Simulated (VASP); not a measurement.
# Mg16O15 (a cell with a defect) in VASP: notebook

The runs below take Mg16O15 (a cell with a defect) through single point, with PBEsol, PBE.

Everything below comes from runs of VASP 6.6.1. Logs are shortened: lines on timing, memory, paths and dates and some standing lists are left out, and cuts for length are marked.

**1. The cell of the first run**

The cell holds a defect, 31 atoms: a = 7.369 Å, b = 7.369 Å, c = 7.369 Å, α = 109.47°, β = 109.47°, γ = 109.47°.

**2. Single point, PBEsol**

Contents of INCAR:

```
PREC = Accurate
ENCUT = 520
EDIFF = 1E-6
ISMEAR = -1
SIGMA = 0.01
LREAL = Auto
LASPH = T
NELM = 120
ALGO = Normal
ISIF = 2
LWAVE = F
LCHARG = F
GGA = PS
NBANDS = 82
GGA_COMPAT = F
```

Contents of KPOINTS:

```
Automatic mesh
0
Gamma
  1 1 1
  0.25 0.25 0.25
```

Contents of POSCAR:

```
Mg16O15
1.0
   -4.2543812300      4.2543812300      4.2543812300
    4.2543812300     -4.2543812300      4.2543812300
    4.2543812300      4.2543812300     -4.2543812300
Mg O
16 15
Direct
    0.0100432900      0.0137148100      0.0134892300
   -0.0032020500      0.2487870100      0.7481170000
    0.0139814600      0.4957371700      0.4955144700
   -0.0032112600      0.7483019000      0.2485800900
    0.2504235000     -0.0037648400      0.7552233700
    0.2504147500      0.2230671600      0.5236945600
    0.2504165100      0.5239282400      0.2228728500
    0.2504234600      0.7554325900     -0.0039477600
    0.5040530200      0.0019334500      0.5022115900
    0.4908021400      0.2541005400      0.2538756900
    0.5040432800      0.5024103500      0.0017388400
    0.4868709000      0.7321800300      0.7319580600
    0.7397776900     -0.0046347800      0.2441669800
    0.7397280700      0.2443659700     -0.0048723400
    0.7610615600      0.5060091900      0.7548036100
    0.7611087000      0.7550495000      0.5058206600
   -0.0061496700     -0.0044450300      0.4992742100
    0.2504250800      0.3823600000      0.3822095000
   -0.0061529200      0.4994915500     -0.0046606100
    0.0049932100      0.7529751500      0.7527444200
    0.2504203800     -0.0105923900      0.2488421400
    0.2504201300      0.2490620800     -0.0108099500
    0.2504204300      0.5026870300      0.7658478800
    0.2504203400      0.7660877800      0.5024786900
    0.4958579700     -0.0015924800     -0.0018232000
    0.5069849400      0.2521233700      0.7558403800
    0.5069887300      0.7560623600      0.2519097200
    0.7505098800     -0.0002855500      0.7509029200
    0.7503430700      0.2510233100      0.4994069300
    0.7503350600      0.4996231500      0.2508106700
    0.7505020400      0.7511065500     -0.0005111900
```

Potentials or basis: VASP PAW PBE potentials, release 64 (Mg, O).

The run is started by

```
$ cat potpaw_PBE.64/Mg/POTCAR potpaw_PBE.64/O/POTCAR > POTCAR
$ mpirun -np 1 vasp_std > vasp.out
```

OUTCAR:

```text
PREC = Accurate
   ENCUT = 520
   EDIFF = 1E-6
   ISMEAR = -1
   LREAL = Auto
   LASPH = T
   NELM = 120
   ISIF = 2
   GGA = PS

 ion  position               nearest neighbor table
   1  0.010  0.014  0.013-  22 2.13  21 2.13  28 2.16  31 2.16  20 2.20  18 2.56  10 2.89   5 3.00
                             8 3.00   2 3.01   4 3.01  13 3.02  14 3.02  16 3.06  15 3.06   6 3.09
   2  0.997  0.249  0.748-  23 2.09  22 2.10  29 2.12  28 2.12  17 2.12  19 2.13   7 2.87   6 2.89
                             9 2.96  15 2.97  16 2.97   3 3.01   1 3.01  13 3.03  14 3.03   5 3.05
   3  0.014  0.496  0.496-  23 2.14  24 2.14  30 2.18  29 2.18  20 2.23  18 2.43  12 2.85   4 3.01
                             2 3.01   5 3.01   8 3.01  13 3.02  14 3.02   7 3.08   6 3.08  16 3.08
   4  0.997  0.748  0.249-  24 2.09  21 2.11  30 2.12  31 2.12  19 2.12  17 2.13   6 2.87   7 2.89
                            11 2.96  16 2.97  15 2.97   3 3.01   1 3.01  14 3.03  13 3.03   8 3.05
   5  0.250  0.996  0.755-  24 2.06  20 2.07  25 2.07  22 2.07  26 2.18  17 2.18   6 2.76   8 2.90
                            14 2.94  16 2.94   1 3.00  10 3.00   3 3.01  12 3.01  11 3.05   2 3.05
   6  0.250  0.223  0.524-  18 1.81  17 1.97  26 1.97  21 2.18  23 2.23   5 2.76   4 2.87   9 2.87
                             2 2.89  11 2.89   3 3.08  12 3.08   1 3.09  10 3.09  13 3.09  15 3.09
   7  0.250  0.524  0.223-  18 1.81  19 1.97  27 1.97  22 2.18  24 2.23   8 2.76   2 2.87  11 2.87
                             4 2.89   9 2.89   3 3.08  12 3.08   1 3.09  10 3.09  14 3.09  16 3.09
   8  0.250  0.755  0.996-  23 2.06  20 2.07  25 2.07  21 2.07  27 2.18  19 2.18   7 2.76   5 2.90
                            13 2.94  15 2.94   1 3.00  10 3.00   3 3.01  12 3.01   9 3.05   4 3.05
   9  0.504  0.002  0.502-  24 2.09  21 2.11  28 2.12  29 2.12  27 2.12  26 2.13   6 2.87   7 2.89
[... 16 lines left out ...]
  18  0.250  0.382  0.382-   6 1.81   7 1.81  12 2.43   3 2.43  10 2.56   1 2.56
  19  0.994  0.499  0.995-   7 1.97  15 2.04   4 2.12   2 2.13  14 2.17   8 2.18
  20  0.005  0.753  0.753-   5 2.07   8 2.07  16 2.10  15 2.10   1 2.20   3 2.23
  21  0.250  0.989  0.249-   8 2.07   4 2.11   9 2.11   1 2.13  10 2.13   6 2.18
  22  0.250  0.249  0.989-   5 2.07   2 2.10  11 2.10   1 2.13  10 2.13   7 2.18
  23  0.250  0.503  0.766-   8 2.06  11 2.09   2 2.09   3 2.14  12 2.14   6 2.23
  24  0.250  0.766  0.502-   5 2.06   4 2.09   9 2.09   3 2.14  12 2.14   7 2.23
  25  0.496  0.998  0.998-   5 2.07   8 2.07  14 2.10  13 2.10  10 2.20  12 2.23
  26  0.507  0.252  0.756-   6 1.97  14 2.04  11 2.12   9 2.13  15 2.17   5 2.18
  27  0.507  0.756  0.252-   7 1.97  13 2.04   9 2.12  11 2.13  16 2.17   8 2.18
  28  0.751  1.000  0.751-   9 2.12   2 2.12  14 2.13  16 2.13   1 2.16  12 2.18
  29  0.750  0.251  0.499-   2 2.12   9 2.12  15 2.13  13 2.13  10 2.16   3 2.18
  30  0.750  0.500  0.251-   4 2.12  11 2.12  16 2.13  14 2.13  10 2.16   3 2.18
  31  0.751  0.751  0.999-  11 2.12   4 2.12  13 2.13  15 2.13   1 2.16  12 2.18

  LATTYP: Found a body centered cubic cell.
 ALAT       =     8.5087624600

  Lattice vectors:

 A1 = (  -4.2543812300,   4.2543812300,   4.2543812300)
 A2 = (   4.2543812300,  -4.2543812300,   4.2543812300)
 A3 = (   4.2543812300,   4.2543812300,  -4.2543812300)

Analysis of symmetry for initial positions (statically):
=====================================================================
[... 179 lines left out ...]
  volume/ion in A,a.u.               =       9.94        67.05
  Fermi-wavevector in a.u.,A,eV,Ry     =   1.202278  2.271977 19.666858  1.445473
  Thomas-Fermi vector in A             =   2.338064
   LORBIT       =      0    0 simple, 1 ext, 2 COOP (PROOUT), +10 PAW based schemes
   GGA     = PS    functional components
   LHFCALC =     F    Hartree Fock is set to
   AEXX    =    0.0000 exact exchange contribution
   IVDW    =     0    specifies the selected vdW correction
   LEPSILON=     F    determine dielectric tensor
   LRPA    =     F    only Hartree local field effects (RPA)
 non-spin polarized calculation
  energy-cutoff  :      520.00
  volume of cell :      308.01
 maximum number of plane-waves:      8280
 NGX is ok and might be reduce to    54
   NGX = 27   NGY = 27   NGZ = 27

 number of electron     122.0000014 magnetization

 Free energy of the ion-electron system (eV)
  ---------------------------------------------------
  ext. energy  EPLUGINS =         0.00000000
  ---------------------------------------------------
  free energy    TOTEN  =      -183.73385192 eV

  energy without entropy =     -183.73385192  energy(sigma->0) =     -183.73385192

 E-fermi :   6.3671     XC(G=0): -11.0342

 val. band max:        6.0926671708   @ k =   0.2500   0.2500   0.2500
 cond. band min:       7.0629119565   @ k =   0.2500   0.2500   0.2500
 fundamental gap:      0.9702447858
 Fermi energy:         6.3671490753

 k-point     1 :       0.2500    0.2500    0.2500
  band No.  band energies     occupation
      1     -14.0194      2.00000
      2     -13.9154      2.00000
      3     -13.8734      2.00000
      4     -13.5840      2.00000
      5     -13.3551      2.00000
      6     -13.2240      2.00000
[... 65 lines left out ...]
     72      11.9098      0.00000
     73      11.9474      0.00000
 [bands above 73 left out]

------------------------ aborting loop because EDIFF is reached ----------------------------------------

  FORCE on cell =-STRESS in cart. coord.  units (eV):
  Direction    XX          YY          ZZ          XY          YZ          ZX
  --------------------------------------------------------------------------------------
  -------------------------------------------------------------------------------------
  Total       -2.5913416      3.9755548      3.9718015     -0.0008487     -5.4229451     -0.0020327
  in kB      -13.4792597     20.6794567     20.6599334     -0.0044145    -28.2082790     -0.0105734
  external PRESSURE =       9.2867101 kB  Pullay stress =       0.0000000 kB

 VOLUME and BASIS-vectors are now :
 -----------------------------------------------------------------------------
  energy-cutoff  :      520.00
  volume of cell :      308.01
      direct lattice vectors                 reciprocal lattice vectors
    -4.254381230  4.254381230  4.254381230     0.000000000  0.117525904  0.117525904
     4.254381230 -4.254381230  4.254381230     0.117525904  0.000000000  0.117525904
     4.254381230  4.254381230 -4.254381230     0.117525904  0.117525904  0.000000000

 POSITION                                       TOTAL-FORCE (eV/Angst)
 -----------------------------------------------------------------------------------
      0.07301      0.04177      0.04369        -0.058642      0.019089      0.017153
      0.00045      6.36510      2.11642         0.000301      0.006634      0.005371
      4.15768      0.05854      0.06043         0.066469      0.020572      0.018233
      0.00040      2.11471      6.36673         0.000694      0.002653      0.009036
      6.38598      0.04004      2.09075        -0.004417      0.006378     -0.007001
      2.11165      2.34434     -0.21362         0.007315      0.019525     -0.019174
[... 23 lines left out ...]
      0.00042      2.13367      4.25075        -0.001641     -0.007790      0.011383
      4.25478      4.24963      2.13621        -0.001807      0.006622     -0.011451
 -----------------------------------------------------------------------------------
    total drift:                               -0.005443     -0.007090     -0.005542

  FREE ENERGIE OF THE ION-ELECTRON SYSTEM (eV)
  ---------------------------------------------------
  free  energy   TOTEN  =      -183.7338519206 eV

  energy  without entropy=     -183.7338519206  energy(sigma->0) =     -183.73385192
```

OSZICAR:

```text
N       E                     dE             d eps       ncg     rms          rms(c)
DAV:   1     0.665403303068E+03    0.66540E+03   -0.60488E+04   172   0.136E+03
DAV:   2    -0.151063451344E+03   -0.81647E+03   -0.79742E+03   216   0.289E+02
DAV:   3    -0.205764762325E+03   -0.54701E+02   -0.54403E+02   192   0.785E+01
DAV:   4    -0.206302023446E+03   -0.53726E+00   -0.53645E+00   208   0.851E+00
DAV:   5    -0.206307129517E+03   -0.51061E-02   -0.51044E-02   192   0.795E-01    0.266E+01
DAV:   6    -0.184345958488E+03    0.21961E+02   -0.99387E+01   192   0.321E+01    0.909E+00
DAV:   7    -0.184011079308E+03    0.33488E+00   -0.24242E+00   192   0.558E+00    0.537E+00
DAV:   8    -0.183748083958E+03    0.26300E+00   -0.60050E-01   192   0.392E+00    0.846E-01
DAV:   9    -0.183733528009E+03    0.14556E-01   -0.66178E-02   208   0.875E-01    0.296E-01
DAV:  10    -0.183734354728E+03   -0.82672E-03   -0.11286E-02   200   0.467E-01    0.174E-01
DAV:  11    -0.183733986717E+03    0.36801E-03   -0.93351E-04   200   0.158E-01    0.118E-01
DAV:  12    -0.183733853829E+03    0.13289E-03   -0.20341E-03   208   0.205E-01    0.313E-02
DAV:  13    -0.183733853512E+03    0.31681E-06   -0.19920E-04   200   0.670E-02    0.168E-02
DAV:  14    -0.183733852036E+03    0.14756E-05   -0.38186E-05   192   0.230E-02    0.615E-03
DAV:  15    -0.183733851921E+03    0.11550E-06   -0.26840E-06   144   0.659E-03
   1 F= -.18373385E+03 E0= -.18373385E+03  d E =-.683096E-12
```

Wall time 2.2 min (1 thread of Intel Xeon 8481C, shared host); peak memory 0.39 GiB.

What came out:

* Free energy: -183.7339 eV
* Pressure: 0.9 GPa
* Largest force: 0.088 eV/Å
* Band gap on the k mesh: 0.97 eV

Forces in eV/Å, atoms in the order of the input:
```
Mg  -0.059  0.019  0.017
Mg   0.000  0.007  0.005
Mg   0.066  0.021  0.018
Mg   0.001  0.003  0.009
Mg  -0.004  0.006 -0.007
Mg   0.007  0.020 -0.019
Mg   0.007 -0.010  0.010
Mg  -0.006 -0.009  0.009
Mg   0.001 -0.009 -0.002
Mg  -0.059 -0.016 -0.018
Mg   0.000 -0.005 -0.006
Mg   0.067 -0.018 -0.020
Mg   0.000  0.001 -0.088
Mg   0.000 -0.085  0.002
Mg   0.000  0.088 -0.001
Mg   0.000 -0.002  0.086
O   -0.002  0.021 -0.015
O   -0.004 -0.011  0.012
O   -0.002 -0.014  0.020
O    0.006  0.008  0.006
O    0.001  0.014 -0.015
O    0.003 -0.015  0.014
O   -0.006 -0.001  0.001
O   -0.009  0.004 -0.002
O    0.006 -0.006 -0.008
O   -0.003  0.015 -0.021
O   -0.002 -0.021  0.014
O   -0.002 -0.013  0.006
O   -0.002  0.011 -0.007
O   -0.002 -0.008  0.011
O   -0.002  0.007 -0.011
```

Caveat: the k points lie up to 1.04 Å⁻¹ apart, too coarse for converged energies, forces and pressures; the PAW data sets were made with another functional, which shifts forces and pressure a little.

**3. Single point, PBE**

Contents of INCAR:

```
ALGO     = Normal         # electronic algorithm
EDIFF    = 1E-6           # SCF threshold, eV
ENCUT    = 520            # plane-wave cutoff, eV
GGA      = PE             # functional
GGA_COMPAT= False        
ISIF     = 2              # what is computed and relaxed
ISMEAR   = -1             # smearing method
LASPH    = True           # aspherical terms in the spheres
LCHARG   = False          # write CHGCAR
LREAL    = Auto         
LWAVE    = False          # write WAVECAR
NBANDS   = 82             # bands
NELECT   = 120.0        
NELM     = 120            # most SCF steps
PREC     = Accurate       # precision mode
SIGMA    = 0.01           # smearing width, eV
```

KPOINTS is that of step 2.

Contents of POSCAR:

```
Mg16O15
1.0
   -4.2543812300      4.2543812300      4.2543812300
    4.2543812300     -4.2543812300      4.2543812300
    4.2543812300      4.2543812300     -4.2543812300
Mg O
16 15
Direct
    0.0112106785      0.0006460399      0.0000256206
   -0.0015751997      0.2504196127      0.7494869001
    0.0152018582      0.5120872771      0.5114732043
   -0.0015870698      0.7500344533      0.2498923915
    0.2494059518     -0.0009398547      0.7529199493
    0.2494052466      0.2239942658      0.5232643432
    0.2494041889      0.5238459789      0.2234886693
    0.2494075972      0.7534757293     -0.0014803563
    0.5004012064      0.0010289393      0.5008867059
    0.4875994623      0.2388391978      0.2382186610
    0.5003898064      0.5014017044      0.0004691634
    0.4836085176      0.7462923110      0.7456781206
    0.7292658632     -0.0164148430      0.2465900311
    0.7292750302      0.2471747225     -0.0169856663
    0.7695468090      0.5037263668      0.7667297131
    0.7695377595      0.7673054725      0.5031462589
   -0.0096531077      0.0010216527      0.4916025121
    0.2494019559      0.3837960003      0.3831954430
   -0.0097076397      0.4921333766      0.0004388417
   -0.0094159404      0.7461248366      0.7455012441
    0.2494068920     -0.0125691604      0.2441774594
    0.2494064219      0.2447488703     -0.0131542043
    0.2494065394      0.5078015775      0.7685761626
    0.2494061869      0.7691794231      0.5072473254
    0.5082298419      0.0049471354      0.0043241306
    0.5084614855      0.2600791843      0.7506605138
    0.5085154299      0.7512456753      0.2595500827
    0.7495456631     -0.0036114535      0.7543852623
    0.7492678318      0.2548300073      0.4956657352
    0.7492660689      0.4962498389      0.2542462562
    0.7495439002      0.7549677207     -0.0041963799
```

Potentials or basis: VASP PAW PBE potentials, release 64 (Mg, O).

The run is started by

```
$ cat potpaw_PBE.64/Mg/POTCAR potpaw_PBE.64/O/POTCAR > POTCAR
$ mpirun -np 1 vasp_std > vasp.out
```

It took 2 min on 1 thread of Intel Xeon 8481C, shared host; peak memory 0.4 GiB.

Results (log left out):

| Item | Value |
| --- | --- |
| Free energy | -187.1519 eV |
| Largest force | 0.052 eV/Å |

Forces on the atoms (eV/Å):
```
Mg  -0.032  0.009  0.004
Mg  -0.003 -0.001  0.011
Mg   0.034  0.016  0.010
Mg  -0.004  0.007  0.005
Mg  -0.001  0.001 -0.001
Mg  -0.017  0.022 -0.022
Mg  -0.018 -0.034  0.035
Mg  -0.003 -0.003  0.003
Mg  -0.004 -0.003 -0.006
Mg  -0.032 -0.004 -0.009
Mg  -0.004 -0.009  0.000
Mg   0.034 -0.010 -0.015
Mg   0.000  0.010 -0.015
Mg   0.000 -0.016  0.008
Mg   0.001  0.015 -0.008
Mg   0.000 -0.007  0.016
O    0.001  0.000 -0.002
O    0.006  0.006 -0.008
O    0.002  0.003  0.005
O   -0.004  0.016  0.013
O    0.023  0.002 -0.002
O    0.025  0.000  0.001
O   -0.009  0.005 -0.004
O   -0.013 -0.005  0.004
O   -0.002 -0.013 -0.016
O    0.000  0.001 -0.001
O    0.001 -0.007 -0.003
O    0.005 -0.002 -0.003
O    0.004  0.002  0.002
O    0.005  0.003  0.001
O    0.005 -0.002 -0.003
```

Levels at points of the mesh, in eV from the Fermi level:
| k point | band 57 | band 58 | band 59 | band 60 | band 61 | band 62 | band 63 | band 64 |
| --- | --- | --- | --- | --- | --- | --- | --- | --- |
| (0.25, 0.25, 0.25) | -1.22 | -1.21 | -0.94 | -0.26 | 2.91 | 3.84 | 5.58 | 5.82 |

Caveat: the k points lie up to 1.04 Å⁻¹ apart, too coarse for converged energies, forces and pressures; the cell carries a net charge on a neutralising background, which shifts energy and pressure; the cell is charged against a uniform background, so pressure and absolute levels hang on convention.
